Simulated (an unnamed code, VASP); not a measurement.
## One calculation of MgO, two programs

```
Mg O
1.0
     5.52307    0.00000    0.00000
     0.00000    5.52307    0.00000
     0.00000    0.00000    5.52307
Mg O
6 6
Direct
  0.25000 0.00286 0.50000
  0.00000 0.49714 0.25000
  0.50000 0.75000 0.00000
  0.75000 0.00286 0.50000
  0.00000 0.49714 0.75000
  0.50000 0.25000 0.00000
  0.25000 0.52694 0.00000
  0.50000 0.97306 0.25000
  0.00000 0.75000 0.50000
  0.75000 0.52694 0.00000
  0.50000 0.97306 0.75000
  0.00000 0.25000 0.50000
```

Change from the starting cell: mode 14 frozen in at -0.043 Å and mode 24 at +0.115 Å (largest displacements).

Alike in both runs: task single point; functional LDA; k mesh 4 × 4 × 4; occupations gaussian, width 0.05 eV; no spin polarisation.

|  | VASP | unnamed code |
| --- | --- | --- |
| version | VASP 6.6.1 | unnamed code |
| potentials or method | VASP PAW LDA potentials, release 64 (Mg, O), cutoff 520 eV | scalar-relativistic, plane waves, PAW |
| valence electrons in the cell | 48 | 96 |

```tsv
	VASP	unnamed code	unnamed code less VASP
gap on the k mesh at the Fermi level (eV)	2.70	2.71	+0.012
least direct gap on the mesh (eV)	2.70	2.71	+0.012
pressure (GPa)	0.0	0.7	+0.67
traceless stress, the component that is largest in VASP (GPa)	-0.40	-0.42	-0.014
rms of the force components (eV/Å)	0.780	0.761	-0.0193
```

LDA's correlation is that of Perdew and Zunger in VASP and of Perdew and Wang (1992) in the unnamed code. Atom by atom the forces differ by 0.020 eV/Å (rms over components). VASP's potentials hold 48 valence electrons a cell and the unnamed code's 96, so a difference there can come from the potentials and not from the codes.

Run times:

- unnamed code: 6.2 s of wall time on 4 threads of an Arm Neoverse V1, started by `dft run input.yaml --threads 4 --pin off --max-ram 8192MiB --backend cpu --events-out ev --progress --plain --runs-dir out`.

Each time is that of a single run on a host shared with other jobs, which can slow it. A run may also have computed things that aren't shown. The unnamed code was a development build. These times show the scale of the cost.
